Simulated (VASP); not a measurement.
Input of a VASP 6.6.1 run:

Contents of INCAR:

```
PREC = Accurate
ENCUT = 600
EDIFF = 1E-6
ISMEAR = -1
SIGMA = 0.1
LREAL = F
LASPH = T
NELM = 120
ALGO = Normal
ISIF = 2
LWAVE = F
LCHARG = F
NBANDS = 8
GGA_COMPAT = F
```

KPOINTS

```
regular mesh
0
Gamma
  28 28 28
```

Contents of POSCAR:

```
C
1.0
    0.0000000000      1.2057803720      1.2057803720
    1.2057803720      0.0000000000      1.2057803720
    1.2057803720      1.2057803720      0.0000000000
C
1
Direct
    0.0000000000      0.0000000000      0.0000000000
```

Potentials or basis: VASP PAW LDA potentials, release 64 (C).

Launch:

```console
$ cat potpaw_LDA.64/C/POTCAR > POTCAR
$ mpirun -np 1 vasp_std > vasp.out
```

Q: Estimate the band gap on the k mesh.

A: Zero (bands 2 and 3 overlap by 20.11 eV).

Q: Predict the pressure.

A: 387.3 GPa.

Caveat: the cell stands under pressure.

The LDA single point behind this took 10 s on one MPI rank of Intel Xeon 8481C. The host was shared with other jobs.
